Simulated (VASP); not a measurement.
# Mn3Si (Fm-3m) in VASP: a series of runs

The runs below take Mn3Si through single point, with r2SCAN.

All numbers are computed with VASP 6.6.1; they aren't measurements. Logs are shortened: lines on timing, memory, paths and dates and some standing lists are left out, and cuts for length are marked.

### Step 1. The cell of the first run

It takes space group Fm-3m (No. 225, cubic). Conventional cell: a = 5.722 Å, b = 5.722 Å, c = 5.722 Å, α = 90.00°, β = 90.00°, γ = 90.00°. Mn (site symmetry m-3m) has 8 Mn at 2.48 Å and 6 Si at 2.86 Å within 3.3 Å. Within 3.3 Å of Mn (site symmetry -43m) lie 10 Mn at 2.48 to 2.86 Å and 4 Si at 2.48 Å. Within 3.3 Å of Si (site symmetry m-3m) lie 14 Mn at 2.48 to 2.86 Å.

### Step 2. Single point, r2SCAN

File POSCAR:

```
Mn3Si
1.0
    0.0000000000      5.7220000000      5.7220000000
    2.8610000000      0.0000000000      2.8610000000
    2.8610000000      2.8610000000      0.0000000000
Mn Si
6 2
Direct
    0.2500000000      0.5000000000      0.5000000000
    0.1250000000      0.2500000000      0.2500000000
    0.3750000000      0.7500000000      0.7500000000
    0.7500000000      0.5000000000      0.5000000000
    0.6250000000      0.2500000000      0.2500000000
    0.8750000000      0.7500000000      0.7500000000
    0.0000000000      0.0000000000      0.0000000000
    0.5000000000      0.0000000000      0.0000000000
```

File INCAR.step1:

```
ALGO = Normal
EDIFF = 1E-4
ENCUT = 520
GGA = PE
ISMEAR = -1
LASPH = True
LCHARG = False
LREAL = False
LWAVE = True
NBANDS = 53
NELM = 100
PREC = Accurate
SIGMA = 0.05
```

File INCAR.step2:

```
ALGO = Normal
EDIFF = 1E-6
ENCUT = 520
ISIF = 2
ISMEAR = -1
ISTART = 1
LASPH = True
LCHARG = False
LMIXTAU = True
LREAL = False
LWAVE = False
METAGGA = R2SCAN
NBANDS = 53
NELM = 100
PREC = Accurate
SIGMA = 0.05
```

File KPOINTS:

```
k-points
0
Gamma
  4 8 8
```

Potentials or basis: VASP PAW PBE potentials, release 64 (Mn_pv, Si).

The run is started by

```sh
$ cat potpaw_PBE.64/Mn_pv/POTCAR potpaw_PBE.64/Si/POTCAR > POTCAR
$ cp INCAR.step1 INCAR
$ mpirun -np 1 vasp_std > vasp.out
$ cp INCAR.step2 INCAR
$ mpirun -np 1 vasp_std > vasp.out
```

OUTCAR:

```text
EDIFF = 1E-6
   ENCUT = 520
   ISIF = 2
   ISMEAR = -1
   ISTART = 1
   LASPH = True
   LREAL = False
   METAGGA = R2SCAN
   NELM = 100
   PREC = Accurate

 ion  position               nearest neighbor table
   1  0.250  0.500  0.500-   2 2.48   2 2.48   5 2.48   6 2.48   3 2.48   3 2.48   2 2.48   3 2.48
                             7 2.86   8 2.86   7 2.86   7 2.86   8 2.86   8 2.86
   2  0.125  0.250  0.250-   7 2.48   7 2.48   4 2.48   8 2.48   1 2.48   1 2.48   7 2.48   1 2.48
                             3 2.86   6 2.86   6 2.86   3 2.86   6 2.86   3 2.86
   3  0.375  0.750  0.750-   1 2.48   1 2.48   4 2.48   7 2.48   8 2.48   8 2.48   1 2.48   8 2.48
                             5 2.86   2 2.86   2 2.86   5 2.86   2 2.86   5 2.86
   4  0.750  0.500  0.500-   5 2.48   5 2.48   2 2.48   3 2.48   6 2.48   6 2.48   5 2.48   6 2.48
                             7 2.86   8 2.86   8 2.86   7 2.86   8 2.86   7 2.86
   5  0.625  0.250  0.250-   8 2.48   8 2.48   1 2.48   7 2.48   4 2.48   4 2.48   4 2.48   8 2.48
                             3 2.86   6 2.86   3 2.86   3 2.86   6 2.86   6 2.86
   6  0.875  0.750  0.750-   4 2.48   4 2.48   1 2.48   8 2.48   7 2.48   7 2.48   7 2.48   4 2.48
                             5 2.86   5 2.86   2 2.86   5 2.86   2 2.86   2 2.86
   7  0.000  0.000  0.000-   6 2.48   6 2.48   3 2.48   5 2.48   2 2.48   2 2.48   2 2.48   6 2.48
                             4 2.86   4 2.86   1 2.86   1 2.86   4 2.86   1 2.86
   8  0.500  0.000  0.000-   3 2.48   3 2.48   2 2.48   6 2.48   5 2.48   5 2.48   5 2.48   3 2.48
                             4 2.86   1 2.86   1 2.86   4 2.86   1 2.86   4 2.86

  LATTYP: Found a trigonal (rhomboedric) cell.
 ALAT       =     7.0079901541
 COS(alpha) =     0.8333333333

  Lattice vectors:

 A1 = (   2.8610000000,  -2.8610000000,  -5.7220000000)
 A2 = (   5.7220000000,  -2.8610000000,  -2.8610000000)
 A3 = (   2.8610000000,  -5.7220000000,  -2.8610000000)

Analysis of symmetry for initial positions (statically):
=====================================================================
 Subroutine PRICEL returns following result:

  LATTYP: Found a face centered cubic cell.
 ALAT       =     5.7220000000

  Lattice vectors:

 A1 = (   0.0000000000,   2.8610000000,   2.8610000000)
 A2 = (   2.8610000000,   0.0000000000,   2.8610000000)
 A3 = (   2.8610000000,   2.8610000000,   0.0000000000)

   2 primitive cells build up your supercell.

 Routine SETGRP: Setting up the symmetry group for a
 trigonal (rhombohedral) supercell.

 Subroutine GETGRP returns: Found 12 space group operations
 (whereof 12 operations were pure point group operations)
 out of a pool of 12 trial point group operations.

The static configuration has the point symmetry D_3d.

Analysis of symmetry for dynamics (positions and initial velocities):
=====================================================================
 Subroutine PRICEL returns following result:

  LATTYP: Found a face centered cubic cell.
 ALAT       =     5.7220000000

  Lattice vectors:

 A1 = (   0.0000000000,   2.8610000000,   2.8610000000)
 A2 = (   2.8610000000,   0.0000000000,   2.8610000000)
 A3 = (   2.8610000000,   2.8610000000,   0.0000000000)

   2 primitive cells build up your supercell.

 Routine SETGRP: Setting up the symmetry group for a
 trigonal (rhombohedral) supercell.

 Subroutine GETGRP returns: Found 12 space group operations
 (whereof 12 operations were pure point group operations)
 out of a pool of 12 trial point group operations.

The dynamic configuration has the point symmetry D_3d.

 Subroutine INISYM returns: Found 12 space group operations
 (whereof 12 operations are pure point group operations),
 and found     2 'primitive' translations

----------------------------------------------------------------------------------------

                                     Primitive cell

  volume of cell :      46.8364

  direct lattice vectors                    reciprocal lattice vectors
     0.000000000  2.861000000  2.861000000    -0.174764069  0.174764069  0.174764069
     2.861000000  0.000000000  2.861000000     0.174764069 -0.174764069  0.174764069
[... 42 lines left out ...]
|           W    W   A  A   R    R  NN   N  II  NN   N  G    G  !!!           |
|           W    W  A    A  R    R  N N  N  II  N N  N  G       !!!           |
|           W WW W  AAAAAA  RRRRR   N  N N  II  N  N N  G  GGG   !            |
|           WW  WW  A    A  R   R   N   NN  II  N   NN  G    G                |
|           W    W  A    A  R    R  N    N  II  N    N   GGGG   !!!           |
|                                                                             |
|     Your reciprocal lattice and k-lattice belong to different lattice       |
|     classes:                                                                |
|                                                                             |
|        The reciprocal lattice is rhombohedral (trigonal),                   |
|        whereas your k-lattice is body-centered cubic.                       |
|                                                                             |
|     Results are often still useful ...                                      |
|                                                                             |
 -----------------------------------------------------------------------------

 Subroutine IBZKPT returns following result:
 ===========================================

 Found     35 irreducible k-points:

 Following reciprocal coordinates:
            Coordinates               Weight
  0.000000  0.000000  0.000000      1.000000
  0.250000  0.000000  0.000000      2.000000
  0.500000  0.000000  0.000000      1.000000
  0.000000  0.125000  0.000000      6.000000
  0.250000  0.125000  0.000000      6.000000
  0.500000  0.125000  0.000000      6.000000
[... 16 lines left out ...]
  0.250000  0.375000  0.125000     12.000000
  0.500000  0.375000  0.125000     12.000000
 [... further k-points ...]
   k-points           NKPTS =     35   k-points in BZ     NKDIM =     35   number of bands    NBANDS=     53
   number of dos      NEDOS =    301   number of ions     NIONS =      8
   total plane-waves  NPLWV =  54000
   dimension x,y,z NGX =    60 NGY =   30 NGZ =   30
   dimension x,y,z NGXF=   120 NGYF=   60 NGZF=   60
   ions per type =               6   2
   NGX,Y,Z   is equivalent  to a cutoff of  12.33, 12.33, 12.33 a.u.
   NGXF,Y,Z  is equivalent  to a cutoff of  24.65, 24.65, 24.65 a.u.
 SYSTEM =  unknown system
   PREC   = accura    normal or accurate (medium, high low for compatibility)
   ISTART =      1    job   : 0-new  1-cont  2-samecut
   ICHARG =      0    charge: 1-file 2-atom 10-const
   ISPIN  =      1    spin polarized calculation?
   LNONCOLLINEAR =      F non collinear calculations
   LSORBIT =      F    spin-orbit coupling
   LASPH  =      T    aspherical Exc in radial PAW
   ENCUT  =  520.0 eV  38.22 Ry    6.18 a.u.  15.05  7.52  7.52*2*pi/ulx,y,z
   NELM   =    100;   NELMIN=  2; NELMDL=  0     # of ELM steps
   EDIFF  = 0.1E-05   stopping-criterion for ELM
   LREAL  =      F    real-space projection
   EDIFFG = 0.1E-04   stopping-criterion for IOM
   NSW    =      0    number of steps for IOM
   IBRION =     -1    ionic relax: 0-MD 1-quasi-New 2-CG
   NFREE  =      0    steps in history (QN), initial steepest desc. (CG)
   ISIF   =      2    stress and relaxation
   ISYM   =      2    0-nonsym 1-usesym 2-fastsym
   POTIM  = 0.5000    time-step for ionic-motion
   TEBEG  =    0.0;   TEEND  =   0.0 temperature during run
   PSTRESS=    0.0 pullay stress
   NELECT =      86.0000    total number of electrons
   NUPDOWN=      -1.0000    fix difference up-down
   EMIN   =  10.00;   EMAX   =-10.00  energy-range for DOS
   EFERMI =   0.00;   METHOD = LEGACY
   ISMEAR =    -1;   SIGMA  =   0.05  broadening in eV -4-tet -1-fermi 0-gaus
   EFERMI_NEDOS =   21; number of points for ismear=-14 and -15
   IALGO  =     38    algorithm
   IMIX   =      4    mixing-type and parameters
     AMIX     =   0.40;   BMIX     =  1.00
     AMIX_MAG =   1.60;   BMIX_MAG =  1.00
  volume/ion in A,a.u.               =      11.71        79.02
  Fermi-wavevector in a.u.,A,eV,Ry     =   1.591121  3.006782 34.445395  2.531665
  Thomas-Fermi vector in A             =   2.689710
   LORBIT       =      0    0 simple, 1 ext, 2 COOP (PROOUT), +10 PAW based schemes
   METAGGA = R2SCAN    functional components
   LHFCALC =     F    Hartree Fock is set to
   AEXX    =    0.0000 exact exchange contribution
   IVDW    =     0    specifies the selected vdW correction
   LEPSILON=     F    determine dielectric tensor
   LRPA    =     F    only Hartree local field effects (RPA)
 non-spin polarized calculation
  energy-cutoff  :      520.00
  volume of cell :       93.67
 maximum number of plane-waves:      2556
   NGX = 31   NGY = 15   NGZ = 15

 number of electron      86.0000089 magnetization

 Free energy of the ion-electron system (eV)
  ---------------------------------------------------
  ext. energy  EPLUGINS =         0.00000000
  ---------------------------------------------------
  free energy    TOTEN  =      -104.99248783 eV

  energy without entropy =     -104.89182604  energy(sigma->0) =     -104.94215693

 E-fermi :  10.2669     XC(G=0): -14.3092

 val. band max:       10.2663162358   @ k =  -0.2500   0.3750   0.0000
 cond. band min:      10.2743359851   @ k =  -0.2500   0.5000   0.1250
 fundamental gap:      0.0080197493
 Fermi energy:        10.2668507720

 k-point     1 :       0.0000    0.0000    0.0000
  band No.  band energies     occupation
      1     -40.0644      2.00000
      2     -40.0642      2.00000
      3     -40.0487      2.00000
      4     -40.0487      2.00000
      5     -40.0486      2.00000
      6     -40.0485      2.00000
[... 1333 lines left out ...]
     52      11.9651      0.00000
     53      12.2067      0.00000

 [... further k-points ...]
[... 5 lines left out ...]
  --------------------------------------------------------------------------------------
  -------------------------------------------------------------------------------------
  Total      -14.0926948    -14.0926948    -14.0926948     -0.0013289      0.0013289     -0.0013289
  in kB     -241.0410805   -241.0410805   -241.0410805     -0.0227291      0.0227291     -0.0227291
  external PRESSURE =    -241.0410805 kB  Pullay stress =       0.0000000 kB

 VOLUME and BASIS-vectors are now :
 -----------------------------------------------------------------------------
  energy-cutoff  :      520.00
  volume of cell :       93.67
      direct lattice vectors                 reciprocal lattice vectors
     0.000000000  5.722000000  5.722000000    -0.087382034  0.087382034  0.087382034
     2.861000000  0.000000000  2.861000000     0.174764069 -0.174764069  0.174764069
     2.861000000  2.861000000  0.000000000     0.174764069  0.174764069 -0.174764069

 POSITION                                       TOTAL-FORCE (eV/Angst)
 -----------------------------------------------------------------------------------
      2.86100      2.86100      2.86100        -0.000000      0.000000     -0.000000
      1.43050      1.43050      1.43050        -0.000047      0.000047      0.000047
      4.29150      4.29150      4.29150         0.000047     -0.000047     -0.000047
      2.86100      5.72200      5.72200        -0.000000      0.000000     -0.000000
      1.43050      4.29150      4.29150        -0.000047      0.000047      0.000047
      4.29150      7.15250      7.15250         0.000047     -0.000047     -0.000047
      0.00000      0.00000      0.00000        -0.000000      0.000000     -0.000000
      0.00000      2.86100      2.86100        -0.000000      0.000000     -0.000000
 -----------------------------------------------------------------------------------
    total drift:                               -0.000000      0.000000     -0.000000

  FREE ENERGIE OF THE ION-ELECTRON SYSTEM (eV)
  ---------------------------------------------------
  free  energy   TOTEN  =      -104.9924878283 eV

  energy  without entropy=     -104.8918260355  energy(sigma->0) =     -104.94215693
```

Run time: 13 min. Hardware: 1 thread of Intel Xeon Platinum 8259CL at 2.50GHz (Skylake/Cascade Lake), shared host; peak memory 0.31 GiB.

What came out:

* Free energy: -104.9925 eV
* Pressure: -24.1 GPa
* Band gap on the k mesh: zero (bands 43 and 44 overlap by 0.64 eV)

Caveat: the cell stands under tension; the PAW data sets were made with another functional, which shifts forces and pressure a little; the run has no spin polarisation.

### Step 3. Single point, r2SCAN, collinear spin, antiferromagnetic start

POSCAR is that of step 2.

File INCAR.step1:

```
PREC = Accurate
ENCUT = 520
ISMEAR = -1
SIGMA = 0.05
LREAL = False
LASPH = True
NELM = 150
ISPIN = 2
MAGMOM = 4.5 4.5 4.5 -4.5 -4.5 -4.5 0 0
LMAXMIX = 4
NBANDS = 57
GGA = PE
ALGO = Normal
EDIFF = 1E-4
LWAVE = True
LCHARG = False
```

File INCAR.step2:

```
PREC = Accurate
ENCUT = 520
EDIFF = 1E-6
ISMEAR = -1
SIGMA = 0.05
LREAL = False
LASPH = True
NELM = 150
ALGO = Normal
ISIF = 2
LWAVE = False
LCHARG = False
ISPIN = 2
MAGMOM = 4.5 4.5 4.5 -4.5 -4.5 -4.5 0 0
LORBIT = 11
LMAXMIX = 4
METAGGA = R2SCAN
LMIXTAU = True
NBANDS = 57
ISTART = 1
```

File KPOINTS:

```
regular mesh
0
Gamma
  4 8 8
```

Potentials or basis: VASP PAW PBE potentials, release 64 (Mn_pv, Si).

The run is started by

```sh
$ cat potpaw_PBE.64/Mn_pv/POTCAR potpaw_PBE.64/Si/POTCAR > POTCAR
$ cp INCAR.step1 INCAR
$ mpirun -np 1 vasp_std > vasp.out
$ cp INCAR.step2 INCAR
$ mpirun -np 1 vasp_std > vasp.out
```

It took 89 min on 1 thread of Oxide Virtual Turin-like, shared host; peak memory 0.42 GiB.

Results (log left out):

```yaml
Free_energy: -107.6105 eV
Pressure: -6.2 GPa
Band_gap_on_the_k_mesh: zero (filled and empty bands overlap)
Net_moment: 0.00 μB per cell
Site_moments: Mn +3.01, -1.65, -3.01, +1.65 (each value once); Si +0.00 μB
Valence_electrons_inside_the_program's_atomic_spheres: Mn 11.81, 11.92 (each value once); Si 1.63
```

Stress tensor (GPa, compression positive):
```
-6.23  2.10  2.10
 2.10 -6.23 -2.10
 2.10 -2.10 -6.23
```

Levels at points of the mesh, in eV from the Fermi level:
Spin up:
| k point | band 39 | band 40 | band 41 | band 42 | band 43 | band 44 | band 45 | band 46 | band 47 | band 48 |
| --- | --- | --- | --- | --- | --- | --- | --- | --- | --- | --- |
| (0.00, 0.00, 0.00) | -1.12 | -0.64 | -0.64 | -0.18 | 0.37 | 0.37 | 0.88 | 0.88 | 1.25 | 1.25 |
| (0.50, 0.00, 0.00) | -1.06 | -0.27 | -0.27 | -0.16 | -0.16 | 0.15 | 0.89 | 0.89 | 1.46 | 1.46 |
| (0.00, 0.50, 0.00) | -1.47 | -1.30 | -1.10 | -0.30 | -0.07 | -0.01 | 0.35 | 0.47 | 0.57 | 1.05 |
| (0.50, 0.50, 0.00) | -1.44 | -1.26 | -1.12 | -0.71 | -0.52 | 0.41 | 0.49 | 0.63 | 1.03 | 1.07 |
Spin down:
```tsv
k point	band 39	band 40	band 41	band 42	band 43	band 44	band 45	band 46	band 47	band 48
(0.00, 0.00, 0.00)	-1.12	-0.64	-0.64	-0.18	0.37	0.37	0.88	0.88	1.25	1.25
(0.50, 0.00, 0.00)	-1.06	-0.27	-0.27	-0.16	-0.16	0.15	0.89	0.89	1.46	1.46
(0.00, 0.50, 0.00)	-1.47	-1.30	-1.10	-0.30	-0.07	-0.01	0.35	0.47	0.57	1.05
(0.50, 0.50, 0.00)	-1.44	-1.26	-1.12	-0.71	-0.52	0.41	0.49	0.63	1.03	1.07
```

Caveat: the cell stands under tension; the PAW data sets were made with another functional, which shifts forces and pressure a little.
